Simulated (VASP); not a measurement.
# Sb2S3 (Pnma) in VASP: further runs

The runs below take Sb2S3 through single point, with PBE.

Everything below comes from runs of VASP 6.6.1. Logs are shortened: lines on timing, memory, paths and dates and some standing lists are left out, and cuts for length are marked.

**What was measured.**

From “Ultrafast self-trapping of photoexcited carriers sets the upper limit on antimony trisulfide photovoltaic devices”, 2019, pmc:6778121, for a bulk crystal of Sb2S3: band gap 1.7 eV (optical).

How close the calculation comes is told below.

**1. The cell of the first run**

The structure is orthorhombic, space group Pnma (No. 62). The conventional cell has a = 12.502 Å, b = 3.875 Å, c = 11.278 Å, α = 90.00°, β = 90.00°, γ = 90.00°. Sb (site symmetry m) has 6 S at 2.55 to 3.25 Å within 3.4 Å. Sb (site symmetry m) has 5 S at 2.48 to 2.88 Å within 3.3 Å. S (site symmetry m) has 3 Sb at 2.55 to 2.70 Å within 3.4 Å. Within 3.3 Å of S (site symmetry m) lie 5 Sb at 2.48 to 3.18 Å. S (site symmetry m) has 3 Sb at 2.57 to 3.25 Å within 3.4 Å.

**2. Single point, PBE (27.32 Å³/atom)**

Input file INCAR:

```
ALGO     = Normal         # electronic algorithm
EDIFF    = 1E-6           # SCF threshold, eV
ENCUT    = 500            # plane-wave cutoff, eV
GGA      = PE             # functional
GGA_COMPAT= False        
ISIF     = 2              # what is computed and relaxed
ISMEAR   = 0              # smearing method
KPAR     = 4            
LASPH    = True           # aspherical terms in the spheres
LCHARG   = False          # write CHGCAR
LREAL    = False          # projectors in reciprocal space
LWAVE    = False          # write WAVECAR
NBANDS   = 72             # bands
NELM     = 120            # most SCF steps
PREC     = Accurate       # precision mode
SIGMA    = 0.02           # smearing width, eV
```

Input file KPOINTS:

```
k-points
0
Gamma
  4 8 4
```

Input file POSCAR:

```
Sb2S3
1.0
   12.5021469490      0.0000000000      0.0000000000
    0.0000000000      3.8748805409      0.0000000000
    0.0000000000      0.0000000000     11.2780663194
Sb S
8 12
Direct
    0.4631608202      0.2500000000      0.3292181536
    0.0368391798      0.7500000000      0.8292181536
    0.9631608202      0.2500000000      0.1707818464
    0.5368391798      0.7500000000      0.6707818464
    0.3634128490      0.7500000000      0.0332362763
    0.1365871510      0.2500000000      0.5332362763
    0.8634128490      0.7500000000      0.4667637237
    0.6365871510      0.2500000000      0.9667637237
    0.3051809214      0.2500000000      0.1865768008
    0.1948190786      0.7500000000      0.6865768008
    0.8051809214      0.2500000000      0.3134231992
    0.6948190786      0.7500000000      0.8134231992
    0.5434028097      0.7500000000      0.1246352634
    0.9565971903      0.2500000000      0.6246352634
    0.0434028097      0.7500000000      0.3753647366
    0.4565971903      0.2500000000      0.8753647366
    0.3767509550      0.7500000000      0.4435675390
    0.1232490450      0.2500000000      0.9435675390
    0.8767509550      0.7500000000      0.0564324610
    0.6232490450      0.2500000000      0.5564324610
```

Potentials or basis: VASP PAW PBE potentials, release 64 (Sb, S).

On the command line:

```
> cat potpaw_PBE.64/Sb/POTCAR potpaw_PBE.64/S/POTCAR > POTCAR
> mpirun -np 4 vasp_std > vasp.out
```

OUTCAR:

```text
EDIFF = 1E-6
   ENCUT = 500
   GGA = PE
   ISIF = 2
   ISMEAR = 0
   LASPH = True
   LREAL = False
   NELM = 120
   PREC = Accurate

 ion  position               nearest neighbor table
   1  0.463  0.250  0.329-   9 2.55  17 2.57  17 2.57  13 3.18  13 3.18  20 3.25
   2  0.037  0.750  0.829-  10 2.55  18 2.57  18 2.57  14 3.18  14 3.18  19 3.25
   3  0.963  0.250  0.171-  11 2.55  19 2.57  19 2.57  15 3.18  15 3.18  18 3.25
   4  0.537  0.750  0.671-  12 2.55  20 2.57  20 2.57  16 3.18  16 3.18  17 3.25
   5  0.363  0.750  0.033-  13 2.48   9 2.70   9 2.70  16 2.88  16 2.88
   6  0.137  0.250  0.533-  14 2.48  10 2.70  10 2.70  15 2.88  15 2.88
   7  0.863  0.750  0.467-  15 2.48  11 2.70  11 2.70  14 2.88  14 2.88
   8  0.637  0.250  0.967-  16 2.48  12 2.70  12 2.70  13 2.88  13 2.88
   9  0.305  0.250  0.187-   1 2.55   5 2.70   5 2.70
  10  0.195  0.750  0.687-   2 2.55   6 2.70   6 2.70
  11  0.805  0.250  0.313-   3 2.55   7 2.70   7 2.70
  12  0.695  0.750  0.813-   4 2.55   8 2.70   8 2.70
  13  0.543  0.750  0.125-   5 2.48   8 2.88   8 2.88   1 3.18   1 3.18
  14  0.957  0.250  0.625-   6 2.48   7 2.88   7 2.88   2 3.18   2 3.18
  15  0.043  0.750  0.375-   7 2.48   6 2.88   6 2.88   3 3.18   3 3.18
  16  0.457  0.250  0.875-   8 2.48   5 2.88   5 2.88   4 3.18   4 3.18
  17  0.377  0.750  0.444-   1 2.57   1 2.57   4 3.25
  18  0.123  0.250  0.944-   2 2.57   2 2.57   3 3.25
  19  0.877  0.750  0.056-   3 2.57   3 2.57   2 3.25
  20  0.623  0.250  0.556-   4 2.57   4 2.57   1 3.25

  LATTYP: Found a simple orthorhombic cell.
 ALAT       =     3.8748805409
 B/A-ratio  =     2.9105584547
 C/A-ratio  =     3.2264599688

  Lattice vectors:

 A1 = (   0.0000000000,   3.8748805409,   0.0000000000)
 A2 = (   0.0000000000,   0.0000000000,  11.2780663194)
 A3 = (  12.5021469490,   0.0000000000,   0.0000000000)

Analysis of symmetry for initial positions (statically):
=====================================================================
 Subroutine PRICEL returns:
 Original cell was already a primitive cell.

 Routine SETGRP: Setting up the symmetry group for a
 simple orthorhombic supercell.

 Subroutine GETGRP returns: Found  8 space group operations
 (whereof  2 operations were pure point group operations)
 out of a pool of  8 trial point group operations.

The static configuration has the point symmetry S_2 .
 The point group associated with its full space group is D_2h.

Analysis of symmetry for dynamics (positions and initial velocities):
=====================================================================
 Subroutine PRICEL returns:
 Original cell was already a primitive cell.

 Routine SETGRP: Setting up the symmetry group for a
 simple orthorhombic supercell.

 Subroutine GETGRP returns: Found  8 space group operations
 (whereof  2 operations were pure point group operations)
 out of a pool of  8 trial point group operations.

The dynamic configuration has the point symmetry S_2 .
 The point group associated with its full space group is D_2h.

 Subroutine INISYM returns: Found  8 space group operations
 (whereof  2 operations are pure point group operations),
 and found     1 'primitive' translations

----------------------------------------------------------------------------------------

                                     Primitive cell

  volume of cell :     546.3583

  direct lattice vectors                    reciprocal lattice vectors
    12.502146949  0.000000000  0.000000000     0.079986262  0.000000000  0.000000000
     0.000000000  3.874880541  0.000000000     0.000000000  0.258072472  0.000000000
     0.000000000  0.000000000 11.278066319     0.000000000  0.000000000  0.088667682

  length of vectors
    12.502146949  3.874880541 11.278066319     0.079986262  0.258072472  0.088667682

  position of ions in fractional coordinates (direct lattice)
     0.463160820  0.250000000  0.329218154
     0.036839180  0.750000000  0.829218154
     0.963160820  0.250000000  0.170781846
     0.536839180  0.750000000  0.670781846
     0.363412849  0.750000000  0.033236276
     0.136587151  0.250000000  0.533236276
[... 12 lines left out ...]
     0.876750955  0.750000000  0.056432461
     0.623249045  0.250000000  0.556432461

  ion indices of the primitive-cell ions
   primitive index   ion index
                 1           1
                 2           2
                 3           3
                 4           4
                 5           5
                 6           6
[... 12 lines left out ...]
                19          19
                20          20

----------------------------------------------------------------------------------------

 KPOINTS: k-points

Automatic generation of k-mesh.
 Grid dimensions read from file:
 generate k-points for:    4    8    4

 Generating k-lattice:

  Cartesian coordinates                     Fractional coordinates (reciprocal lattice)
     0.019996565  0.000000000  0.000000000     0.250000000  0.000000000  0.000000000
     0.000000000  0.032259059  0.000000000     0.000000000  0.125000000  0.000000000
     0.000000000  0.000000000  0.022166921     0.000000000  0.000000000  0.250000000

  Length of vectors
     0.019996565  0.032259059  0.022166921

  Shift w.r.t. Gamma in fractional coordinates (k-lattice)
     0.000000000  0.000000000  0.000000000

 Subroutine IBZKPT returns following result:
 ===========================================

 Found     45 irreducible k-points:

 Following reciprocal coordinates:
            Coordinates               Weight
  0.000000  0.000000  0.000000      1.000000
  0.250000  0.000000  0.000000      2.000000
  0.500000  0.000000  0.000000      1.000000
  0.000000  0.125000  0.000000      2.000000
  0.250000  0.125000  0.000000      4.000000
  0.500000  0.125000  0.000000      2.000000
[... 16 lines left out ...]
  0.250000  0.250000  0.250000      8.000000
  0.500000  0.250000  0.250000      4.000000
 [... further k-points ...]
   k-points           NKPTS =     45   k-points in BZ     NKDIM =     45   number of bands    NBANDS=     72
   number of dos      NEDOS =    301   number of ions     NIONS =     20
   total plane-waves  NPLWV = 225792
   dimension x,y,z NGX =    96 NGY =   28 NGZ =   84
   dimension x,y,z NGXF=   192 NGYF=   56 NGZF=  168
   ions per type =               8  12
   NGX,Y,Z   is equivalent  to a cutoff of  12.77, 12.01, 12.38 a.u.
   NGXF,Y,Z  is equivalent  to a cutoff of  25.53, 24.03, 24.76 a.u.
 SYSTEM =  unknown system
   PREC   = accura    normal or accurate (medium, high low for compatibility)
   ISTART =      0    job   : 0-new  1-cont  2-samecut
   ICHARG =      2    charge: 1-file 2-atom 10-const
   ISPIN  =      1    spin polarized calculation?
   LNONCOLLINEAR =      F non collinear calculations
   LSORBIT =      F    spin-orbit coupling
   LASPH  =      T    aspherical Exc in radial PAW
   ENCUT  =  500.0 eV  36.75 Ry    6.06 a.u.  22.79  7.06 20.56*2*pi/ulx,y,z
   NELM   =    120;   NELMIN=  2; NELMDL= -5     # of ELM steps
   EDIFF  = 0.1E-05   stopping-criterion for ELM
   LREAL  =      F    real-space projection
   EDIFFG = 0.1E-04   stopping-criterion for IOM
   NSW    =      0    number of steps for IOM
   IBRION =     -1    ionic relax: 0-MD 1-quasi-New 2-CG
   NFREE  =      0    steps in history (QN), initial steepest desc. (CG)
   ISIF   =      2    stress and relaxation
   ISYM   =      2    0-nonsym 1-usesym 2-fastsym
   POTIM  = 0.5000    time-step for ionic-motion
   TEBEG  =    0.0;   TEEND  =   0.0 temperature during run
   PSTRESS=    0.0 pullay stress
   NELECT =     112.0000    total number of electrons
   NUPDOWN=      -1.0000    fix difference up-down
   EMIN   =  10.00;   EMAX   =-10.00  energy-range for DOS
   EFERMI =   0.00;   METHOD = LEGACY
   ISMEAR =     0;   SIGMA  =   0.02  broadening in eV -4-tet -1-fermi 0-gaus
   EFERMI_NEDOS =   21; number of points for ismear=-14 and -15
   IALGO  =     38    algorithm
   IMIX   =      4    mixing-type and parameters
     AMIX     =   0.40;   BMIX     =  1.00
     AMIX_MAG =   1.60;   BMIX_MAG =  1.00
  volume/ion in A,a.u.               =      27.32       184.35
  Fermi-wavevector in a.u.,A,eV,Ry     =   0.965284  1.824122 12.677537  0.931773
  Thomas-Fermi vector in A             =   2.094987
   LORBIT       =      0    0 simple, 1 ext, 2 COOP (PROOUT), +10 PAW based schemes
   GGA     = PE    functional components
   LHFCALC =     F    Hartree Fock is set to
   AEXX    =    0.0000 exact exchange contribution
   IVDW    =     0    specifies the selected vdW correction
   LEPSILON=     F    determine dielectric tensor
   LRPA    =     F    only Hartree local field effects (RPA)
 non-spin polarized calculation
 Gauss-broadening in eV      SIGMA  =   0.02
  energy-cutoff  :      500.00
  volume of cell :      546.36
 maximum number of plane-waves:     13924
 NGX is ok and might be reduce to    96

 number of electron     112.0000000 magnetization

 Free energy of the ion-electron system (eV)
  ---------------------------------------------------
  ext. energy  EPLUGINS =         0.00000000
  ---------------------------------------------------
  free energy    TOTEN  =       -87.76908005 eV

  energy without entropy =      -87.76908005  energy(sigma->0) =      -87.76908005

 E-fermi :   4.0982     XC(G=0):  -8.8135

 val. band max:        3.9589372929   @ k =   0.5000   0.0000   0.0000
 cond. band min:       5.2736761439   @ k =   0.0000   0.0000   0.5000
 fundamental gap:      1.3147388510
 Fermi energy:         4.0981507557

 k-point     1 :       0.0000    0.0000    0.0000
  band No.  band energies     occupation
      1      -9.9045      2.00000
      2      -9.7902      2.00000
      3      -9.2887      2.00000
      4      -9.1955      2.00000
      5      -8.9793      2.00000
      6      -8.8978      2.00000
[... 60 lines left out ...]
     67       6.8455      0.00000
     68       7.0255      0.00000
[... 1631 lines left out ...]
     67       7.3542      0.00000
     68       7.3542      0.00000

 [... further k-points ...]

 [bands above 68 left out]

------------------------ aborting loop because EDIFF is reached ----------------------------------------

  FORCE on cell =-STRESS in cart. coord.  units (eV):
  Direction    XX          YY          ZZ          XY          YZ          ZX
  --------------------------------------------------------------------------------------
  -------------------------------------------------------------------------------------
  Total       -1.0672387     -1.3013914     -1.1145714      0.0000000      0.0000000      0.0000000
  in kB       -3.1296413     -3.8162862     -3.2684431      0.0000000      0.0000000      0.0000000
  external PRESSURE =      -3.4047902 kB  Pullay stress =       0.0000000 kB

 VOLUME and BASIS-vectors are now :
 -----------------------------------------------------------------------------
  energy-cutoff  :      500.00
  volume of cell :      546.36
      direct lattice vectors                 reciprocal lattice vectors
    12.502146949  0.000000000  0.000000000     0.079986262  0.000000000  0.000000000
     0.000000000  3.874880541  0.000000000     0.000000000  0.258072472  0.000000000
     0.000000000  0.000000000 11.278066319     0.000000000  0.000000000  0.088667682

 POSITION                                       TOTAL-FORCE (eV/Angst)
 -----------------------------------------------------------------------------------
      5.79050      0.96872      3.71294         0.006385      0.000000     -0.013224
      0.46057      2.90616      9.35198        -0.006385     -0.000000     -0.013224
     12.04158      0.96872      1.92609         0.006385      0.000000      0.013224
      6.71164      2.90616      7.56512        -0.006385      0.000000      0.013224
      4.54344      2.90616      0.37484         0.010065     -0.000000     -0.003335
      1.70763      0.96872      6.01387        -0.010065      0.000000     -0.003335
[... 12 lines left out ...]
     10.96127      2.90616      0.63645        -0.008493      0.000000     -0.003116
      7.79195      0.96872      6.27548         0.008493      0.000000     -0.003116
 -----------------------------------------------------------------------------------
    total drift:                               -0.000000      0.000000     -0.000000

  FREE ENERGIE OF THE ION-ELECTRON SYSTEM (eV)
  ---------------------------------------------------
  free  energy   TOTEN  =       -87.7690800534 eV

  energy  without entropy=      -87.7690800534  energy(sigma->0) =      -87.76908005
```

Run time: 6.5 min. Hardware: 4 MPI ranks of Intel Xeon 6975P-C (Granite Rapids), shared host; peak memory 1.3 GiB.

Results:

| Item | Value |
| --- | --- |
| Free energy | -87.7691 eV |
| Pressure | -0.3 GPa |
| Largest force | 0.015 eV/Å |
| Band gap on the k mesh | 1.31 eV (least direct gap 1.36 eV) |

Forces in eV/Å, atoms in the order of the input:
```
Sb   0.006  0.000 -0.013
Sb  -0.006  0.000 -0.013
Sb   0.006  0.000  0.013
Sb  -0.006  0.000  0.013
Sb   0.010  0.000 -0.003
Sb  -0.010  0.000 -0.003
Sb   0.010  0.000  0.003
Sb  -0.010  0.000  0.003
S    0.003  0.000  0.002
S   -0.003  0.000  0.002
S    0.003  0.000 -0.002
S   -0.003  0.000 -0.002
S    0.004  0.000  0.002
S   -0.004  0.000  0.002
S    0.004  0.000 -0.002
S   -0.004  0.000 -0.002
S   -0.008  0.000  0.003
S    0.008  0.000  0.003
S   -0.008  0.000 -0.003
S    0.008  0.000 -0.003
```

Levels at points of the mesh, in eV from the valence-band top:
```
           k point  band 52  band 53  band 54  band 55  band 56  band 57  band 58  band 59  band 60  band 61
(0.00, 0.00, 0.00)    -0.41    -0.23    -0.09    -0.07    -0.04     1.54     1.71     1.71     1.78     2.01
(0.50, 0.00, 0.00)    -0.50    -0.16    -0.16     0.00     0.00     1.54     1.54     1.86     1.86     2.07
(0.00, 0.50, 0.00)    -1.12    -0.51    -0.51    -0.25    -0.25     2.35     2.35     2.43     2.43     2.53
(0.50, 0.50, 0.00)    -1.15    -0.38    -0.38    -0.38    -0.38     2.34     2.34     2.34     2.34     2.79
(0.00, 0.00, 0.50)    -0.59    -0.17    -0.17    -0.09    -0.09     1.31     1.31     2.09     2.09     2.36
(0.50, 0.00, 0.50)    -0.57    -0.25    -0.25    -0.20    -0.20     1.35     1.35     2.05     2.05     2.16
(0.00, 0.50, 0.50)    -1.08    -0.72    -0.72    -0.54    -0.54     2.00     2.00     2.29     2.29     3.01
(0.50, 0.50, 0.50)    -1.01    -0.69    -0.69    -0.69    -0.69     2.20     2.20     2.20     2.20     2.87
```

Caveat: spin-orbit coupling is left out, which moves the levels of the heavy elements. A k mesh can miss the band edges.

**3. Single point, PBE (24.14 Å³/atom)**

This run uses another cell than the first one, of 24.14 Å³/atom.

Input file INCAR:

```
  ALGO = Normal
  EDIFF = 1E-6
  ENCUT = 500
  GGA = PE
  GGA_COMPAT = False
  ISIF = 2
  ISMEAR = 0
  KPAR = 4
  LASPH = True
  LCHARG = False
  LREAL = False
  LWAVE = False
  NBANDS = 72
  NELM = 120
  PREC = Accurate
  SIGMA = 0.02
```

KPOINTS is that of step 2.

Input file POSCAR:

```
Sb2S3
1.0
   11.3647442698      0.0000000000      0.0000000000
    0.0000000000      3.8530637970      0.0000000000
    0.0000000000      0.0000000000     11.0234074835
Sb S
8 12
Direct
    0.4748921234      0.2500000000      0.3265302199
    0.0251078766      0.7500000000      0.8265302199
    0.9748921234      0.2500000000      0.1734697801
    0.5251078766      0.7500000000      0.6734697801
    0.3486686453      0.7500000000      0.0339683566
    0.1513313547      0.2500000000      0.5339683566
    0.8486686453      0.7500000000      0.4660316434
    0.6513313547      0.2500000000      0.9660316434
    0.2910671392      0.2500000000      0.1918790526
    0.2089328608      0.7500000000      0.6918790526
    0.7910671392      0.2500000000      0.3081209474
    0.7089328608      0.7500000000      0.8081209474
    0.5492487931      0.7500000000      0.1262380616
    0.9507512069      0.2500000000      0.6262380616
    0.0492487931      0.7500000000      0.3737619384
    0.4507512069      0.2500000000      0.8737619384
    0.3753283019      0.7500000000      0.4419890201
    0.1246716981      0.2500000000      0.9419890201
    0.8753283019      0.7500000000      0.0580109799
    0.6246716981      0.2500000000      0.5580109799
```

Potentials or basis: VASP PAW PBE potentials, release 64 (Sb, S).

On the command line:

```
> cat potpaw_PBE.64/Sb/POTCAR potpaw_PBE.64/S/POTCAR > POTCAR
> mpirun -np 4 vasp_std > vasp.out
```

Wall time 5.1 min (4 MPI ranks of AMD EPYC 9R45 (Zen 5), shared host); peak memory 1.1 GiB.

The run converged. Its results:

```
Free energy            : -87.5677 eV
Pressure               : 1.7 GPa
Largest force          : 0.012 eV/Å
Band gap on the k mesh : 1.26 eV (least direct gap 1.29 eV)
```

Forces on the atoms (eV/Å):
```
Sb   0.006  0.000 -0.011
Sb  -0.006  0.000 -0.011
Sb   0.006  0.000  0.011
Sb  -0.006  0.000  0.011
Sb   0.006  0.000 -0.005
Sb  -0.006  0.000 -0.005
Sb   0.006  0.000  0.005
Sb  -0.006  0.000  0.005
S    0.001  0.000  0.001
S   -0.001  0.000  0.001
S    0.001  0.000 -0.001
S   -0.001  0.000 -0.001
S    0.007  0.000  0.005
S   -0.007  0.000  0.005
S    0.007  0.000 -0.005
S   -0.007  0.000 -0.005
S   -0.008  0.000  0.005
S    0.008  0.000  0.005
S   -0.008  0.000 -0.005
S    0.008  0.000 -0.005
```

Levels at points of the mesh, in eV from the valence-band top:
| k point | band 52 | band 53 | band 54 | band 55 | band 56 | band 57 | band 58 | band 59 | band 60 | band 61 |
| --- | --- | --- | --- | --- | --- | --- | --- | --- | --- | --- |
| (0.00, 0.00, 0.00) | -0.38 | -0.26 | -0.20 | -0.16 | 0.00 | 1.33 | 1.53 | 1.56 | 1.85 | 2.13 |
| (0.50, 0.00, 0.00) | -0.59 | -0.17 | -0.17 | -0.04 | -0.04 | 1.51 | 1.51 | 1.74 | 1.74 | 2.03 |
| (0.00, 0.50, 0.00) | -1.09 | -0.64 | -0.64 | -0.15 | -0.15 | 2.04 | 2.04 | 2.24 | 2.24 | 2.36 |
| (0.50, 0.50, 0.00) | -1.28 | -0.40 | -0.40 | -0.40 | -0.40 | 2.21 | 2.21 | 2.21 | 2.21 | 2.60 |
| (0.00, 0.00, 0.50) | -0.63 | -0.21 | -0.21 | -0.13 | -0.13 | 1.27 | 1.27 | 2.07 | 2.07 | 2.33 |
| (0.50, 0.00, 0.50) | -0.64 | -0.33 | -0.33 | -0.33 | -0.33 | 1.33 | 1.33 | 2.07 | 2.07 | 2.19 |
| (0.00, 0.50, 0.50) | -1.23 | -0.79 | -0.79 | -0.51 | -0.51 | 1.81 | 1.81 | 2.03 | 2.03 | 3.03 |
| (0.50, 0.50, 0.50) | -1.13 | -0.82 | -0.82 | -0.82 | -0.82 | 2.03 | 2.03 | 2.03 | 2.03 | 2.66 |

Caveat: spin-orbit coupling is left out, which moves the levels of the heavy elements. A k mesh can miss the band edges.

(Continued in part 2 of 2.)
